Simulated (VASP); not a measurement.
# TiAl3 (Pm-3m) in VASP: further runs

The runs below take TiAl3 through single point, relaxation of cell and atoms, with r2SCAN.

Everything below comes from runs of VASP 6.6.1. Logs are shortened: lines on timing, memory, paths and dates and some standing lists are left out, and cuts for length are marked.

## (1) The cell of the first run

The structure is cubic, space group Pm-3m (No. 221). The conventional cell has a = 3.956 Å, b = 3.956 Å, c = 3.956 Å, α = 90.00°, β = 90.00°, γ = 90.00°. Within 3.7 Å of Ti (site symmetry m-3m) lie 12 Al at 2.80 Å. Within 3.7 Å of Al (site symmetry 4/mmm) lie 4 Ti at 2.80 Å and 8 Al at 2.80 Å.

## (2) Single point, r2SCAN

POSCAR

```
TiAl3
1.0
    3.9556712500      0.0000000000      0.0000000000
    0.0000000000      3.9556712500      0.0000000000
    0.0000000000      0.0000000000      3.9556712500
Ti Al
1 3
Direct
    0.0000000000      0.0000000000      0.0000000000
    0.5000000000      0.5000000000      0.0000000000
    0.5000000000      0.0000000000      0.5000000000
    0.0000000000      0.5000000000      0.5000000000
```

INCAR.step1

```
PREC = Accurate
ENCUT = 520
ISMEAR = 0
SIGMA = 0.1
LREAL = F
LASPH = T
NELM = 80
NBANDS = 18
GGA = PE
ALGO = Normal
EDIFF = 1E-4
LWAVE = T
LCHARG = F
```

INCAR.step2

```
PREC = Accurate
ENCUT = 520
EDIFF = 1E-6
ISMEAR = 0
SIGMA = 0.1
LREAL = F
LASPH = T
NELM = 80
ALGO = Normal
ISIF = 2
LWAVE = F
LCHARG = T
METAGGA = R2SCAN
LMIXTAU = T
LELF = T
LVHAR = T
NBANDS = 18
ISTART = 1
```

KPOINTS

```
regular mesh
0
Gamma
  4 4 4
```

Potentials or basis: VASP PAW PBE potentials, release 64 (Ti_sv, Al).

Started as:

```sh
> cat potpaw_PBE.64/Ti_sv/POTCAR potpaw_PBE.64/Al/POTCAR > POTCAR
> cp INCAR.step1 INCAR
> mpirun -np 1 vasp_std > vasp.out
> cp INCAR.step2 INCAR
> mpirun -np 1 vasp_std > vasp.out
```

OUTCAR:

```text
PREC = Accurate
   ENCUT = 520
   EDIFF = 1E-6
   ISMEAR = 0
   LREAL = F
   LASPH = T
   NELM = 80
   ISIF = 2
   METAGGA = R2SCAN
   ISTART = 1

 ion  position               nearest neighbor table
   1  0.000  0.000  0.000-   2 2.80   3 2.80   4 2.80   3 2.80   4 2.80   2 2.80   4 2.80   4 2.80
                             2 2.80   3 2.80   3 2.80   2 2.80
   2  0.500  0.500  0.000-   1 2.80   3 2.80   4 2.80   3 2.80   4 2.80   1 2.80   3 2.80   3 2.80
                             1 2.80   4 2.80   4 2.80   1 2.80
   3  0.500  0.000  0.500-   1 2.80   2 2.80   4 2.80   1 2.80   2 2.80   2 2.80   4 2.80   2 2.80
                             1 2.80   4 2.80   1 2.80   4 2.80
   4  0.000  0.500  0.500-   1 2.80   2 2.80   3 2.80   1 2.80   2 2.80   1 2.80   3 2.80   1 2.80
                             2 2.80   3 2.80   2 2.80   3 2.80

  LATTYP: Found a simple cubic cell.
 ALAT       =     3.9556712500

  Lattice vectors:

 A1 = (   3.9556712500,   0.0000000000,   0.0000000000)
 A2 = (   0.0000000000,   3.9556712500,   0.0000000000)
 A3 = (   0.0000000000,   0.0000000000,   3.9556712500)

Analysis of symmetry for initial positions (statically):
=====================================================================
 Subroutine PRICEL returns:
 Original cell was already a primitive cell.

 Routine SETGRP: Setting up the symmetry group for a
 simple cubic supercell.

 Subroutine GETGRP returns: Found 48 space group operations
 (whereof 48 operations were pure point group operations)
 out of a pool of 48 trial point group operations.

The static configuration has the point symmetry O_h .

Analysis of symmetry for dynamics (positions and initial velocities):
=====================================================================
 Subroutine PRICEL returns:
 Original cell was already a primitive cell.

 Routine SETGRP: Setting up the symmetry group for a
 simple cubic supercell.

 Subroutine GETGRP returns: Found 48 space group operations
 (whereof 48 operations were pure point group operations)
 out of a pool of 48 trial point group operations.

The dynamic configuration has the point symmetry O_h .

 Subroutine INISYM returns: Found 48 space group operations
 (whereof 48 operations are pure point group operations),
 and found     1 'primitive' translations

----------------------------------------------------------------------------------------

                                     Primitive cell

  volume of cell :      61.8957

  direct lattice vectors                    reciprocal lattice vectors
     3.955671250  0.000000000  0.000000000     0.252801595  0.000000000  0.000000000
     0.000000000  3.955671250  0.000000000     0.000000000  0.252801595  0.000000000
     0.000000000  0.000000000  3.955671250     0.000000000  0.000000000  0.252801595

  length of vectors
     3.955671250  3.955671250  3.955671250     0.252801595  0.252801595  0.252801595

  position of ions in fractional coordinates (direct lattice)
     0.000000000  0.000000000  0.000000000
     0.500000000  0.500000000  0.000000000
     0.500000000  0.000000000  0.500000000
     0.000000000  0.500000000  0.500000000

  ion indices of the primitive-cell ions
   primitive index   ion index
                 1           1
                 2           2
                 3           3
                 4           4

----------------------------------------------------------------------------------------

 KPOINTS: regular mesh

Automatic generation of k-mesh.
 Grid dimensions read from file:
 generate k-points for:    4    4    4

 Generating k-lattice:

  Cartesian coordinates                     Fractional coordinates (reciprocal lattice)
     0.063200399  0.000000000  0.000000000     0.250000000  0.000000000  0.000000000
     0.000000000  0.063200399  0.000000000     0.000000000  0.250000000  0.000000000
     0.000000000  0.000000000  0.063200399     0.000000000  0.000000000  0.250000000

  Length of vectors
     0.063200399  0.063200399  0.063200399

  Shift w.r.t. Gamma in fractional coordinates (k-lattice)
     0.000000000  0.000000000  0.000000000

 Subroutine IBZKPT returns following result:
 ===========================================

 Found     10 irreducible k-points:

 Following reciprocal coordinates:
            Coordinates               Weight
  0.000000  0.000000  0.000000      1.000000
  0.250000  0.000000  0.000000      6.000000
  0.500000  0.000000  0.000000      3.000000
  0.250000  0.250000  0.000000     12.000000
  0.500000  0.250000  0.000000     12.000000
  0.500000  0.500000  0.000000      3.000000
  0.250000  0.250000  0.250000      8.000000
  0.500000  0.250000  0.250000     12.000000
  0.500000  0.500000  0.250000      6.000000
  0.500000  0.500000  0.500000      1.000000
   k-points           NKPTS =     10   k-points in BZ     NKDIM =     10   number of bands    NBANDS=     18
   number of dos      NEDOS =    301   number of ions     NIONS =      4
   total plane-waves  NPLWV =  27000
   dimension x,y,z NGX =    30 NGY =   30 NGZ =   30
   dimension x,y,z NGXF=    60 NGYF=   60 NGZF=   60
   ions per type =               1   3
   NGX,Y,Z   is equivalent  to a cutoff of  12.61, 12.61, 12.61 a.u.
   NGXF,Y,Z  is equivalent  to a cutoff of  25.22, 25.22, 25.22 a.u.
 SYSTEM =  unknown system
   PREC   = accura    normal or accurate (medium, high low for compatibility)
   ISTART =      1    job   : 0-new  1-cont  2-samecut
   ICHARG =      0    charge: 1-file 2-atom 10-const
   ISPIN  =      1    spin polarized calculation?
   LNONCOLLINEAR =      F non collinear calculations
   LSORBIT =      F    spin-orbit coupling
   LASPH  =      T    aspherical Exc in radial PAW
   ENCUT  =  520.0 eV  38.22 Ry    6.18 a.u.   7.35  7.35  7.35*2*pi/ulx,y,z
   NELM   =     80;   NELMIN=  2; NELMDL=  0     # of ELM steps
   EDIFF  = 0.1E-05   stopping-criterion for ELM
   LREAL  =      F    real-space projection
[... 7 lines left out ...]
   TEBEG  =    0.0;   TEEND  =   0.0 temperature during run
   PSTRESS=    0.0 pullay stress
   NELECT =      21.0000    total number of electrons
   NUPDOWN=      -1.0000    fix difference up-down
   EMIN   =  10.00;   EMAX   =-10.00  energy-range for DOS
   EFERMI =   0.00;   METHOD = LEGACY
   ISMEAR =     0;   SIGMA  =   0.10  broadening in eV -4-tet -1-fermi 0-gaus
   EFERMI_NEDOS =   21; number of points for ismear=-14 and -15
   IALGO  =     38    algorithm
   IMIX   =      4    mixing-type and parameters
     AMIX     =   0.40;   BMIX     =  1.00
     AMIX_MAG =   1.60;   BMIX_MAG =  1.00
  volume/ion in A,a.u.               =      15.47       104.42
  Fermi-wavevector in a.u.,A,eV,Ry     =   1.141811  2.157711 17.738371  1.303733
  Thomas-Fermi vector in A             =   2.278511
   LORBIT       =      0    0 simple, 1 ext, 2 COOP (PROOUT), +10 PAW based schemes
   METAGGA = R2SCAN    functional components
   LHFCALC =     F    Hartree Fock is set to
   AEXX    =    0.0000 exact exchange contribution
   IVDW    =     0    specifies the selected vdW correction
   LEPSILON=     F    determine dielectric tensor
   LRPA    =     F    only Hartree local field effects (RPA)
 non-spin polarized calculation
 Gauss-broadening in eV      SIGMA  =   0.10
  energy-cutoff  :      520.00
  volume of cell :       61.90
 maximum number of plane-waves:      1743
 NGX is ok and might be reduce to    30

 number of electron      20.9999997 magnetization

 Free energy of the ion-electron system (eV)
  ---------------------------------------------------
  ext. energy  EPLUGINS =         0.00000000
  ---------------------------------------------------
  free energy    TOTEN  =       -34.85625580 eV

  energy without entropy =      -34.84740182  energy(sigma->0) =      -34.85182881

 E-fermi :   9.3499     XC(G=0): -11.5923

 val. band max:        9.3020374173   @ k =   0.0000   0.0000   0.0000
 cond. band min:       9.3863201049   @ k =   0.5000   0.5000   0.5000
 fundamental gap:      0.0842826877
 Fermi energy:         9.3499479294

 k-point     1 :       0.0000    0.0000    0.0000
  band No.  band energies     occupation
      1     -50.1585      2.00000
      2     -25.4245      2.00000
      3     -25.4245      2.00000
      4     -25.4245      2.00000
      5      -2.3326      2.00000
      6       5.9619      2.00000
[... 10 lines left out ...]
     17      15.2018      0.00000
     18      15.2018      0.00000

 k-point     2 :       0.2500    0.0000    0.0000
  band No.  band energies     occupation
      1     -50.1580      2.00000
      2     -25.4355      2.00000
      3     -25.4237      2.00000
      4     -25.4236      2.00000
      5      -1.6985      2.00000
      6       3.1488      2.00000
[... 10 lines left out ...]
     17      13.8738      0.00000
     18      14.8412      0.00000

 k-point     3 :       0.5000    0.0000    0.0000
  band No.  band energies     occupation
      1     -50.1575      2.00000
      2     -25.4466      2.00000
      3     -25.4228      2.00000
      4     -25.4228      2.00000
      5      -0.2220      2.00000
      6       0.6584      2.00000
[... 10 lines left out ...]
     17      12.4626      0.00000
     18      15.0345      0.00000

 k-point     4 :       0.2500    0.2500    0.0000
  band No.  band energies     occupation
      1     -50.1575      2.00000
      2     -25.4347      2.00000
      3     -25.4341      2.00000
      4     -25.4228      2.00000
      5      -1.0853      2.00000
      6       3.5951      2.00000
[... 10 lines left out ...]
     17      14.4919      0.00000
     18      14.7425      0.00000

 k-point     5 :       0.5000    0.2500    0.0000
  band No.  band energies     occupation
      1     -50.1571      2.00000
      2     -25.4452      2.00000
      3     -25.4333      2.00000
      4     -25.4220      2.00000
      5       0.2991      2.00000
      6       1.2899      2.00000
[... 10 lines left out ...]
     17      14.3397      0.00000
     18      14.8349      0.00000

 k-point     6 :       0.5000    0.5000    0.0000
  band No.  band energies     occupation
      1     -50.1567      2.00000
      2     -25.4437      2.00000
      3     -25.4437      2.00000
      4     -25.4212      2.00000
      5       1.3967      2.00000
      6       2.6337      2.00000
[... 10 lines left out ...]
     17      14.2574      0.00000
     18      14.6223      0.00000

 k-point     7 :       0.2500    0.2500    0.2500
  band No.  band energies     occupation
      1     -50.1571      2.00000
      2     -25.4339      2.00000
      3     -25.4330      2.00000
      4     -25.4330      2.00000
      5      -0.4903      2.00000
      6       4.0092      2.00000
[... 10 lines left out ...]
     17      14.9489      0.00000
     18      14.9637      0.00000

 k-point     8 :       0.5000    0.2500    0.2500
  band No.  band energies     occupation
      1     -50.1567      2.00000
      2     -25.4438      2.00000
      3     -25.4325      2.00000
      4     -25.4319      2.00000
      5       0.8296      2.00000
      6       1.8752      2.00000
[... 10 lines left out ...]
     17      14.4151      0.00000
     18      15.4601      0.00000

 k-point     9 :       0.5000    0.5000    0.2500
  band No.  band energies     occupation
      1     -50.1563      2.00000
      2     -25.4424      2.00000
      3     -25.4424      2.00000
      4     -25.4311      2.00000
      5       1.9910      2.00000
      6       3.0349      2.00000
[... 10 lines left out ...]
     17      12.4181      0.00000
     18      17.2990      0.00000

 k-point    10 :       0.5000    0.5000    0.5000
  band No.  band energies     occupation
      1     -50.1559      2.00000
      2     -25.4410      2.00000
      3     -25.4410      2.00000
      4     -25.4410      2.00000
      5       3.7445      2.00000
      6       3.7582      2.00000
[... 10 lines left out ...]
     17      12.1302      0.00000
     18      21.3392      0.00000

------------------------ aborting loop because EDIFF is reached ----------------------------------------

  FORCE on cell =-STRESS in cart. coord.  units (eV):
  Direction    XX          YY          ZZ          XY          YZ          ZX
  --------------------------------------------------------------------------------------
  -------------------------------------------------------------------------------------
  Total        0.0024794      0.0024794      0.0024794      0.0000000      0.0000000      0.0000000
  in kB        0.0641795      0.0641795      0.0641795      0.0000000      0.0000000      0.0000000
  external PRESSURE =       0.0641795 kB  Pullay stress =       0.0000000 kB

 VOLUME and BASIS-vectors are now :
 -----------------------------------------------------------------------------
  energy-cutoff  :      520.00
  volume of cell :       61.90
      direct lattice vectors                 reciprocal lattice vectors
     3.955671250  0.000000000  0.000000000     0.252801595  0.000000000  0.000000000
     0.000000000  3.955671250  0.000000000     0.000000000  0.252801595  0.000000000
     0.000000000  0.000000000  3.955671250     0.000000000  0.000000000  0.252801595

 POSITION                                       TOTAL-FORCE (eV/Angst)
 -----------------------------------------------------------------------------------
      0.00000      0.00000      0.00000         0.000000      0.000000      0.000000
      1.97784      1.97784      0.00000         0.000000      0.000000      0.000000
      1.97784      0.00000      1.97784         0.000000      0.000000      0.000000
      0.00000      1.97784      1.97784         0.000000      0.000000      0.000000
 -----------------------------------------------------------------------------------
    total drift:                               -0.000000     -0.000000     -0.000000

  FREE ENERGIE OF THE ION-ELECTRON SYSTEM (eV)
  ---------------------------------------------------
  free  energy   TOTEN  =       -34.8562557972 eV

  energy  without entropy=      -34.8474018193  energy(sigma->0) =      -34.85182881
```

Wall time 28 s (1 thread of AMD EPYC 9R45 (Zen 5), shared host); peak memory 0.14 GiB.

Results:

```yaml
Free_energy: -34.8563 eV
Pressure: 0.0 GPa
Band_gap_on_the_k_mesh: zero (an odd number of electrons rules out a gap without spin polarisation)
```

Caveat: the k points lie up to 0.40 Å⁻¹ apart, too coarse for converged energies and pressures of a metal; the PAW data sets were made with another functional, which shifts forces and pressure a little.

(Continued in part 2 of 2.)

The gap in the log of VASP goes by the Fermi energy; the results here count the filled bands.